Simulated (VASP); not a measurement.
Zr4Si8H: single point with PBEsol

Zr4Si8H, a slab with vacuum:

```
CELL_PARAMETERS angstrom
3.65677 0.00000 0.00000
0.00000 3.67426 0.00000
0.00000 0.00000 31.45310
ATOMIC_POSITIONS crystal
Si 0.25000 0.50000 0.27024
Si 0.75000 0.00000 0.27046
Si 0.25000 0.00000 0.36114
Si 0.75000 0.00000 0.41111
Si 0.25000 0.00000 0.50243
Si 0.75000 0.50000 0.50236
Si 0.25000 0.50000 0.59537
Si 0.75000 0.50000 0.64809
Zr 0.75000 0.50000 0.33763
Zr 0.25000 0.50000 0.43462
Zr 0.75000 0.00000 0.56911
Zr 0.25000 0.00000 0.66198
H 0.25000 0.50000 0.79246
```

```json
{
  "Program": "VASP 6.6.1",
  "Task": "single point",
  "Functional": "PBEsol",
  "Potentials or basis": "VASP PAW PBE potentials, release 64 (Si, Zr_sv, H)",
  "Cutoff": "520 eV",
  "k mesh": "8 × 8 × 1",
  "Occupations": "gaussian, width 0.1 eV",
  "Spin": "no spin polarisation",
  "Dipole correction": "yes",
  "Further INCAR settings": "ALGO = Normal; EDIFF = 1e-06; NBANDS = 52"
}
```

* Largest force: 0.721 eV/Å
* Band gap on the k mesh: zero (an odd number of electrons rules out a gap without spin polarisation)

Forces on the atoms (eV/Å):
```
Si   0.000  0.000 -0.185
Si   0.000  0.000 -0.261
Si   0.000  0.000 -0.363
Si   0.000  0.000  0.046
Si   0.000  0.000 -0.017
Si   0.000  0.000 -0.030
Si   0.000  0.000 -0.029
Si   0.000  0.000 -0.209
Zr   0.000  0.000  0.721
Zr   0.000  0.000  0.017
Zr   0.000  0.000  0.092
Zr   0.000  0.000  0.548
H    0.000  0.000 -0.331
```

Levels at points of the mesh, in eV from the Fermi level:
```tsv
k point	band 37	band 38	band 39	band 40	band 41	band 42	band 43	band 44
(0.00, 0.00, 0.00)	-1.49	-1.24	-0.84	0.06	0.22	0.94	1.02	1.28
(0.50, 0.00, 0.00)	-0.44	-0.35	-0.08	-0.07	0.02	0.54	0.57	0.99
(0.00, 0.50, 0.00)	-0.77	-0.42	-0.36	-0.34	0.01	0.10	0.26	1.19
(0.50, 0.50, 0.00)	-1.92	-1.87	-0.34	-0.31	0.25	0.45	0.62	2.38
```

Wall time 27 min on 1 thread of Intel(R) Xeon(R) 6975P-C (Granite Rapids), with other jobs on the host, peak memory 0.7 GiB.

Caveat: the PAW data sets were made with another functional, which shifts forces and pressure a little; an odd number of electrons without spin polarisation forces a metal; a magnetic or distorted state may lie lower.
